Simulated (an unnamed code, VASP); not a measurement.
AlAsPd3 in VASP and in the unnamed code

INCAR

```
SYSTEM = AlAsPd3
PREC = Accurate
ENCUT = 600
EDIFF = 1E-7
ISMEAR = 0
SIGMA = 0.1
LREAL = .FALSE.
LASPH = .TRUE.
NELM = 60
ALGO = Normal
ISIF = 3
LWAVE = .FALSE.
LCHARG = .FALSE.
GGA = PE
IBRION = 2
NSW = 100
EDIFFG = -0.01
```

Contents of KPOINTS:

```
Automatic mesh
0
G
  8 8 8
  0 0 0
```

File POSCAR:

```
AlAsPd3
1.0
    4.6368905340      0.0000000000      0.0000000000
    0.0000000000      4.6368905340      0.0000000000
    0.0000000000      0.0000000000      4.6368905340
Al As Pd
1 1 3
Direct
    0.0000000000      0.0000000000      0.0000000000
    0.5000000000      0.5000000000      0.5000000000
    0.5000000000      0.5000000000      0.0000000000
    0.0000000000      0.5000000000      0.5000000000
    0.5000000000      0.0000000000      0.5000000000
```

Input for the unnamed code:

```yaml
crystal:
  lattice:
    - [4.636890534, 0.0, 0.0]
    - [0.0, 4.636890534, 0.0]
    - [0.0, 0.0, 4.636890534]
  atoms:
    - { symbol: Al, position: [0.0, 0.0, 0.0] }
    - { symbol: As, position: [0.5, 0.5, 0.5] }
    - { symbol: Pd, position: [0.5, 0.5, 0.0] }
    - { symbol: Pd, position: [0.0, 0.5, 0.5] }
    - { symbol: Pd, position: [0.5, 0.0, 0.5] }
basis:
  ecutwfc: 420
kpoints:
  mp_grid: { grid: [8, 8, 8] }
hamiltonian:
  xc: pbe
scf:
  occupations: { method: gaussian, width: 0.1 }
output:
  forces: true
  stress: true
  eigenvalues: true
relax:
  adjacent_minimum: "off"
  f_tol: 0.01
  max_steps: 80
  cell: { stress_tol: 0.05 }
```

Change from the starting cell: species swapped into the Tb3InN type (Pm-3m, No. 221).

Alike in both runs: task relaxation of cell and atoms; functional PBE; k mesh 8 × 8 × 8; occupations gaussian, width 0.1 eV; no spin polarisation.

```csv
,VASP,unnamed code
version,VASP 6.6.1,unnamed code
potentials or method,"VASP PAW PBE potentials, release 64 (Al, As, Pd)","scalar-relativistic, plane waves, PAW"
plane-wave cutoff (eV),600,420
valence electrons in the cell,38,72
```

```tsv
	VASP	unnamed code	unnamed code less VASP
gap on the k mesh at the Fermi level, each at its own relaxed structure (eV)	none	none	-
relaxed volume (Å³/atom)	19.94	19.91	-0.028
relaxed length of the cell vector where the two differ most in proportion (Å)	4.637	4.635	-0.0021
```

A gap of «none» marks a metal or a gap that the smearing closes. VASP's potentials hold 38 valence electrons a cell and the unnamed code's 72, so a difference there can come from the potentials and not from the codes.

Noted on VASP's run: the relaxation stopped at its first step, so nothing moved.

How long it took:

|  | VASP | unnamed code |
| --- | --- | --- |
| wall time | not given | 20 s |
| run on | 1 core | 1 thread |
| processor | Intel Xeon Platinum 8375C (Ice Lake) | Arm Neoverse V2 |
| launch command | `mpirun -np 1 vasp_std > vasp.out` | `dft run input.yaml --threads 1 --pin off --max-ram 2560MiB --backend cpu --events-out ev --progress --plain --runs-dir out` |

Each time is that of a single run on a shared host, so it is rough. The unnamed code's time covers its whole relaxation, of 3 steps. The unnamed code was a development build.
